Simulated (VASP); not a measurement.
The system is CsCl.

```
Cs Cl
1.0
     0.00000    3.90564    3.90564
     3.90564    0.00000    3.90564
     3.90564    3.90564    0.00000
Cs Cl
1 1
Direct
  0.00000 0.00000 0.00000
  0.25000 0.25000 0.25000
```

Base run:

* Program: VASP 6.6.1
* Functional: HSE06
* Potentials or basis: VASP PAW PBE potentials, release 64 (Cs_sv, Cl)
* Cutoff: 400 eV
* k mesh: 4 × 4 × 4
* Occupations: gaussian, width 0.01 eV
* Spin: no spin polarisation

Its results: band gap on the k mesh 5.51 eV (least direct gap 5.75 eV); pressure -0.1 GPa.

Problem. The run is repeated on the same cell with these changes: functional from HSE06 to PBEsol; cutoff from 400 eV to 500 eV. What comes out?

Solution. Band gap on the k mesh 4.40 eV (least direct gap 4.64 eV); pressure -0.5 GPa.

Caveats: the structure was generated, so it needn't be the stable form of CsCl; the PAW data sets were made with another functional, which shifts forces and pressure a little; spin-orbit coupling is left out, which moves the levels of the heavy elements.

A k mesh can miss the band edges.

Wall-clock times with 2 atoms in the input: PBEsol single point, 30 s; HSE06 single point, 15 min. They ran on one MPI rank of Intel Xeon 8259CL. Launch command: `mpirun -np 1 vasp_std > vasp.out`. Each time covers all that its run computed. The hosts were shared with other jobs.
